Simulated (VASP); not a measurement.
# GaAs in VASP: settings compared, part 2 of 2

VASP 6.6.1. The steps go on from the part before.

### 4 Single point, PBEsol, non-collinear spin, zero start, spin-orbit coupling (last atom moved by 0.08 Å along z, cell strained by +1.0% along z)

INCAR

```
SYSTEM = GaAs
ALGO = Normal
EDIFF = 1E-8
EFERMI = MIDGAP
ENCUT = 640
GGA = PS
GGA_COMPAT = .False.
ISIF = 2
ISMEAR = 0
KPAR = 2
LASPH = .True.
LCHARG = .False.
LORBIT = 11
LREAL = .False.
LSORBIT = .True.
LWAVE = .False.
MAGMOM = 0 0 0 0 0 0
NBANDS = 58
NELM = 200
PREC = Accurate
SIGMA = 0.03
```

KPOINTS

```
Automatic mesh
0
Gamma
  11 11 11
  0 0 0
```

POSCAR

```
GaAs
1.0
    0.0000000000      2.8268500000      2.8551185000
    2.8268500000      0.0000000000      2.8551185000
    2.8268500000      2.8268500000      0.0000000000
As Ga
1 1
Direct
    0.7500000000      0.7500000000      0.7500000000
    0.0141500300      0.0141500300     -0.0141500300
```

Potentials or basis: VASP PAW PBE potentials, release 64 (As, Ga_d).

Started as:

```console
$ cat potpaw_PBE.64/As/POTCAR potpaw_PBE.64/Ga_d/POTCAR > POTCAR
$ mpirun -np 2 vasp_ncl > vasp.out
```

OUTCAR:

```text
SYSTEM = GaAs
   EDIFF = 1E-8
   EFERMI = MIDGAP
   ENCUT = 640
   GGA = PS
   ISIF = 2
   ISMEAR = 0
   LASPH = .True.
   LORBIT = 11
   LREAL = .False.
   LSORBIT = .True.
   NELM = 200
   PREC = Accurate

 ion  position               nearest neighbor table
   1  0.750  0.750  0.750-   2 2.41   2 2.41   2 2.50   2 2.50
   2  0.014  0.014  0.986-   1 2.41   1 2.41   1 2.50   1 2.50

  LATTYP: Found a body centered tetragonal cell.
 ALAT       =     3.9977696088
 C/A-ratio  =     1.4283556980

  Lattice vectors:

 A1 = (  -2.8268500000,   0.0000000000,   2.8551185000)
 A2 = (   2.8268500000,   0.0000000000,   2.8551185000)
 A3 = (   0.0000000000,   2.8268500000,  -2.8551185000)

Analysis of symmetry for initial positions (statically):
=====================================================================
 Subroutine PRICEL returns:
 Original cell was already a primitive cell.

 Routine SETGRP: Setting up the symmetry group for a
 body centered tetragonal supercell.

 Subroutine GETGRP returns: Found  4 space group operations
 (whereof  4 operations were pure point group operations)
 out of a pool of 16 trial point group operations.

The static configuration has the point symmetry C_2v.

Analysis of symmetry for dynamics (positions and initial velocities):
=====================================================================
 Subroutine PRICEL returns:
 Original cell was already a primitive cell.

 Routine SETGRP: Setting up the symmetry group for a
 body centered tetragonal supercell.

 Subroutine GETGRP returns: Found  4 space group operations
 (whereof  4 operations were pure point group operations)
 out of a pool of 16 trial point group operations.

The dynamic configuration has the point symmetry C_2v.

Analysis of structural, dynamic, and magnetic symmetry:
=====================================================================
 Subroutine PRICEL returns:
 Original cell was already a primitive cell.

 Routine SETGRP: Setting up the symmetry group for a
 body centered tetragonal supercell.

 Subroutine GETGRP returns: Found  4 space group operations
 (whereof  4 operations were pure point group operations)
 out of a pool of 16 trial point group operations.

The overall configuration has the point symmetry C_2v.

 Subroutine INISYM returns: Found  4 space group operations
 (whereof  4 operations are pure point group operations),
 and found     1 'primitive' translations

----------------------------------------------------------------------------------------

                                     Primitive cell

  volume of cell :      45.6310

  direct lattice vectors                    reciprocal lattice vectors
     0.000000000  2.826850000  2.855118500    -0.176875321  0.176875321  0.175124080
     2.826850000  0.000000000  2.855118500     0.176875321 -0.176875321  0.175124080
     2.826850000  2.826850000  0.000000000     0.176875321  0.176875321 -0.175124080
[... 137 lines left out ...]
  ---------------------------------------------------
  free energy    TOTEN  =        -9.07980706 eV

  energy without entropy =       -9.07980427  energy(sigma->0) =       -9.07980567

 E-fermi :   4.0492     XC(G=0):  -9.7287

 val. band max:        4.0045866144   @ k =   0.0000   0.0000   0.0000
 cond. band min:       4.0937808520   @ k =   0.0000   0.0000   0.0000
 fundamental gap:      0.0891942376
 Fermi energy:         4.0491837332

 k-point     1 :       0.0000    0.0000    0.0000
  band No.  band energies     occupation
      1     -11.3096      1.00000
      2     -11.3096      1.00000
      3     -11.2985      1.00000
      4     -11.2985      1.00000
      5     -10.8811      1.00000
      6     -10.8811      1.00000
[... 781 lines left out ...]
     29      12.8098      0.00000
     30      12.8100      0.00000

 [... further k-points ...]

 [bands above 30 left out]

------------------------ aborting loop because EDIFF is reached ----------------------------------------

  FORCE on cell =-STRESS in cart. coord.  units (eV):
  Direction    XX          YY          ZZ          XY          YZ          ZX
  --------------------------------------------------------------------------------------
  -------------------------------------------------------------------------------------
  Total        0.0352404      0.0352404     -0.2012996     -0.5651664      0.0000000      0.0000000
  in kB        1.2373460      1.2373460     -7.0679569    -19.8439115      0.0000000      0.0000000
  external PRESSURE =      -1.5310883 kB  Pullay stress =       0.0000000 kB

 VOLUME and BASIS-vectors are now :
 -----------------------------------------------------------------------------
  energy-cutoff  :      640.00
  volume of cell :       45.63
      direct lattice vectors                 reciprocal lattice vectors
     0.000000000  2.826850000  2.855118500    -0.176875321  0.176875321  0.175124080
     2.826850000  0.000000000  2.855118500     0.176875321 -0.176875321  0.175124080
     2.826850000  2.826850000  0.000000000     0.176875321  0.176875321 -0.175124080

 POSITION                                       TOTAL-FORCE (eV/Angst)
 -----------------------------------------------------------------------------------
      4.24027      4.24027      4.28268        -0.000000     -0.000000      0.727961
      2.82685      2.82685      0.08080         0.000000      0.000000     -0.727961
 -----------------------------------------------------------------------------------
    total drift:                                0.000000      0.000000     -0.000039

  FREE ENERGIE OF THE ION-ELECTRON SYSTEM (eV)
  ---------------------------------------------------
  free  energy   TOTEN  =        -9.0798070608 eV

  energy  without entropy=       -9.0798042705  energy(sigma->0) =       -9.07980567

 Spin-Orbit-Coupling matrix elements

 Ion:    1  E_soc:     -0.0241834
 l=   1
     0.0000000    -0.0040189    -0.0040319
    -0.0040189     0.0000000    -0.0040189
    -0.0040319    -0.0040189     0.0000000
 l=   2
     0.0000000    -0.0000034     0.0000000    -0.0000034    -0.0000039
    -0.0000034     0.0000000    -0.0000029    -0.0000035    -0.0000010
     0.0000000    -0.0000029     0.0000000    -0.0000029     0.0000000
    -0.0000034    -0.0000035    -0.0000029     0.0000000    -0.0000010
    -0.0000039    -0.0000010     0.0000000    -0.0000010     0.0000000
 l=   3
     0.0000000     0.0000000     0.0000000     0.0000000     0.0000000     0.0000000     0.0000000
     0.0000000     0.0000000     0.0000000     0.0000000     0.0000000     0.0000000     0.0000000
     0.0000000     0.0000000     0.0000000     0.0000000     0.0000000     0.0000000     0.0000000
     0.0000000     0.0000000     0.0000000     0.0000000     0.0000000     0.0000000     0.0000000
     0.0000000     0.0000000     0.0000000     0.0000000     0.0000000     0.0000000     0.0000000
     0.0000000     0.0000000     0.0000000     0.0000000     0.0000000     0.0000000     0.0000000
     0.0000000     0.0000000     0.0000000     0.0000000     0.0000000     0.0000000     0.0000000

 Ion:    2  E_soc:     -0.0120022
 l=   1
     0.0000000    -0.0011620    -0.0011674
    -0.0011620     0.0000000    -0.0011620
    -0.0011674    -0.0011620     0.0000000
 l=   2
     0.0000000    -0.0001661     0.0000000    -0.0001661    -0.0006706
    -0.0001661     0.0000000    -0.0005028    -0.0001660    -0.0001676
     0.0000000    -0.0005028     0.0000000    -0.0005028     0.0000000
    -0.0001661    -0.0001660    -0.0005028     0.0000000    -0.0001676
    -0.0006706    -0.0001676     0.0000000    -0.0001676     0.0000000
 l=   3
     0.0000000     0.0000000     0.0000000     0.0000000     0.0000000     0.0000000     0.0000000
     0.0000000     0.0000000     0.0000000     0.0000000     0.0000000     0.0000000     0.0000000
     0.0000000     0.0000000     0.0000000     0.0000000     0.0000000     0.0000000     0.0000000
     0.0000000     0.0000000     0.0000000     0.0000000     0.0000000     0.0000000     0.0000000
     0.0000000     0.0000000     0.0000000     0.0000000     0.0000000     0.0000000     0.0000000
     0.0000000     0.0000000     0.0000000     0.0000000     0.0000000     0.0000000     0.0000000
     0.0000000     0.0000000     0.0000000     0.0000000     0.0000000     0.0000000     0.0000000

 total charge

# of ion       s       p       d       tot
------------------------------------------
    1        1.214   1.584   0.031   2.828
    2        0.885   0.793   9.993  11.671
--------------------------------------------------
tot          2.099   2.377  10.024  14.499

 magnetization (x)

# of ion       s       p       d       tot
------------------------------------------
    1        0.000   0.000   0.000   0.000
    2        0.000   0.000   0.000   0.000
--------------------------------------------------
tot          0.000   0.000   0.000   0.000

 magnetization (y)

# of ion       s       p       d       tot
------------------------------------------
    1        0.000   0.000   0.000   0.000
    2        0.000   0.000   0.000   0.000
--------------------------------------------------
tot          0.000   0.000   0.000   0.000

 magnetization (z)

# of ion       s       p       d       tot
------------------------------------------
    1        0.000   0.000   0.000   0.000
    2        0.000   0.000   0.000   0.000
--------------------------------------------------
tot          0.000   0.000   0.000   0.000
```

OSZICAR:

```text
N       E                     dE             d eps       ncg     rms          rms(c)
DAV:   1     0.168027411732E+03    0.16803E+03   -0.73450E+03 61010   0.985E+02
DAV:   2     0.186223042971E+02   -0.14941E+03   -0.12658E+03 46576   0.338E+02
DAV:   3    -0.813374858860E+01   -0.26756E+02   -0.25958E+02 53604   0.870E+01
DAV:   4    -0.926617519469E+01   -0.11324E+01   -0.11287E+01 55678   0.181E+01
DAV:   5    -0.927880608153E+01   -0.12631E-01   -0.12628E-01 54684   0.195E+00    0.292E+00
DAV:   6    -0.911171045739E+01    0.16710E+00   -0.78580E-02 68598   0.513E+00    0.168E+00
DAV:   7    -0.908107808890E+01    0.30632E-01   -0.46724E-02 57028   0.122E+00    0.541E-01
DAV:   8    -0.907960991031E+01    0.14682E-02   -0.92928E-03 53386   0.779E-01    0.138E-01
DAV:   9    -0.907976267405E+01   -0.15276E-03   -0.88892E-04 60348   0.292E-01    0.588E-02
DAV:  10    -0.907978656343E+01   -0.23889E-04   -0.82159E-05 53714   0.453E-02    0.272E-02
DAV:  11    -0.907979837930E+01   -0.11816E-04   -0.51175E-06 59420   0.166E-02    0.147E-02
DAV:  12    -0.907980705955E+01   -0.86803E-05   -0.56893E-06 50786   0.115E-02    0.461E-03
DAV:  13    -0.907980712818E+01   -0.68625E-07   -0.35619E-07 60632   0.260E-03    0.104E-03
DAV:  14    -0.907980703458E+01    0.93597E-07   -0.51399E-08 50058   0.110E-03    0.432E-04
DAV:  15    -0.907980704741E+01   -0.12824E-07   -0.70367E-09 54566   0.350E-04    0.149E-04
DAV:  16    -0.907980706067E+01   -0.13267E-07   -0.28779E-10 29890   0.120E-04    0.521E-05
DAV:  17    -0.907980706082E+01   -0.14688E-09   -0.12057E-10 27612   0.579E-05
   1 F= -.90798071E+01 E0= -.90798057E+01  d E =-.279032E-05  mag=     0.0000     0.0000     0.0000
```

stdout:

```text
POSCAR found type information on POSCAR AsGa
 POSCAR found :  2 types and       2 ions
 scaLAPACK will be used
 -----------------------------------------------------------------------------
|                                                                             |
|                                                                             |
|     You enforced a specific xc type in the INCAR file but a different       |
|     I HOPE YOU KNOW WHAT YOU ARE DOING!                                     |
|                                                                             |
 -----------------------------------------------------------------------------

 LDA part: xc-table for (Slater+PW92), standard interpolation
 POSCAR, INCAR and KPOINTS ok, starting setup
 FFT: planning ... GRIDC
 FFT: planning ... GRID_SOFT
 FFT: planning ... GRID
 WAVECAR not read
 entering main loop
```

It took 17 min on 2 MPI ranks of Intel Xeon 6975P-C (Granite Rapids), shared host; peak memory 1.7 GiB.

Results:

| Item | Value |
| --- | --- |
| Free energy | -9.0798 eV |
| Pressure | -0.2 GPa |
| Largest force | 0.728 eV/Å |
| Net moment | 0.00 μB per cell |
| Valence electrons inside the program's atomic spheres | As 2.83; Ga 11.67 |

Forces on the atoms (eV/Å):
```
As   0.000  0.000  0.728
Ga   0.000  0.000 -0.728
```

Moments on the atoms (μB; x, y, z):
```
As  0.00 0.00 0.00
Ga  0.00 0.00 0.00
```

Caveat: the cell differs from its parent crystal (last atom moved by 0.08 Å along z, cell strained by +1.0% along z); the PAW data sets were made with another functional, which shifts forces and pressure a little.

### 5 Overview

```tsv
task	level	spin	cell	k mesh	cutoff (eV)	smearing	grid for exact exchange (PRECFOCK)	share of exact exchange	screening parameter	tolerance level	purpose	pressure (GPa)
single point	HSE06	SOC, no magnetisation	a = 3.998 Å, angles 60.0°, 2 atoms, atomic positions A	6 × 6 × 6	520	gaussian 0.02 eV	Fast	0.25	0.2 1/Å	-	-	1.0
relaxation of cell and atoms	PBE	off	relaxed from a = 3.998 Å, angles 60.0°, 2 atoms, atomic positions A	9 × 9 × 9	750	gaussian 0.03 eV	-	-	-	standard	cell	0.0
single point	PBEsol	non-collinear, zero start, SOC	a = 4.018, b = 4.018, c = 3.998 Å, angles 60.2, 60.2, 59.7°, 2 atoms, atomic positions B	11 × 11 × 11	640	gaussian 0.03 eV	-	-	-	tight	energy	-0.2
```

Alike in all rows: potentials or basis VASP PAW PBE potentials, release 64 (As, Ga_d).

Caveats: the PAW data sets were made with another functional, which shifts forces and pressure a little (at least some runs).

Total energies depend on the potentials used, so only differences within one code and one set of settings carry meaning.
